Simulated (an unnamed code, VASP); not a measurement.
One calculation of SrTiO3, two programs

Contents of INCAR:

```
PREC = Accurate
ENCUT = 520
EDIFF = 1E-7
ISMEAR = -1
SIGMA = 0.02
LREAL = False
LASPH = True
NELM = 120
ALGO = Normal
ISIF = 2
LWAVE = False
LCHARG = False
GGA = PS
IBRION = 2
NSW = 80
EDIFFG = -0.015
GGA_COMPAT = False
NELMIN = 4
```

The input KPOINTS:

```
regular mesh
0
Gamma
  6 6 6
```

File POSCAR:

```
SrTiO3
1.0
    3.8790692774      0.0000000000      0.0000000000
    0.0000000000      3.8790692774      0.0000000000
    0.0000000000      0.0000000000      3.8790692774
Sr Ti O
1 1 3
Direct
    0.5000000000      0.5000000000      0.5000000000
    0.0000000000      0.0000000000      0.0000000000
    0.5000000000      0.0000000000      0.0000000000
    0.0000000000      0.5000000000      0.0000000000
    0.0000000000      0.0000000000      0.5000000000
```

Input for the unnamed code:

```yaml
crystal:
  lattice:
    - [3.8790692774, 0.0, 0.0]
    - [0.0, 3.8790692774, 0.0]
    - [0.0, 0.0, 3.8790692774]
  atoms:
    - { symbol: Sr, position: [0.5, 0.5, 0.5] }
    - { symbol: Ti, position: [0.0, 0.0, 0.0] }
    - { symbol: O, position: [0.5, 0.0, 0.0] }
    - { symbol: O, position: [0.0, 0.5, 0.0] }
    - { symbol: O, position: [0.0, 0.0, 0.5] }
kpoints:
  mp_grid: { grid: [6, 6, 6] }
scf:
  occupations: { method: fermi_dirac, width: 0.02 }
hamiltonian:
  xc: pbesol
  pseudopotentials: { kind: paw }
output:
  forces: true
  stress: true
  populations: true
  efg:
    quadrupole_moments_barn: { Sr: 0.305, Ti: 0.247, O: -0.02558 }
    contact_densities: true
relax:
  f_tol: 0.015
  max_steps: 60
```

Alike in both runs: task relaxation of the atoms; functional PBEsol; k mesh 6 × 6 × 6; occupations fermi-dirac, width 0.02 eV; no spin polarisation.

```csv
,VASP,unnamed code
version,VASP 6.6.1,unnamed code
potentials or method,"VASP PAW PBE potentials, release 64 (Sr_sv, Ti_sv, O)","plane-wave PAW, scalar-relativistic"
plane-wave cutoff (eV),520,420
valence electrons in the cell,40,40
```

```tsv
	VASP	unnamed code	unnamed code less VASP
gap on the k mesh at the Fermi level, each at its own relaxed structure (eV)	1.83	1.87	+0.033
```

VASP's potentials were made for PBE, not for PBEsol. The unnamed code's warnings: stress scf threshold loose.

Noted on VASP's run: the relaxation stopped at its first step, so nothing moved.

Time and hardware:

- unnamed code: 16 s of wall time on 1 thread of an Intel Xeon at 2.6 GHz (Ice Lake), started by `dft run input.yaml --threads 1 --pin off --max-ram 2560MiB --backend cpu --events-out ev --progress --plain --runs-dir out`.

Each run was timed once on a host shared with other jobs, which can slow it. The unnamed code's time covers its whole relaxation. The unnamed code was a development build.
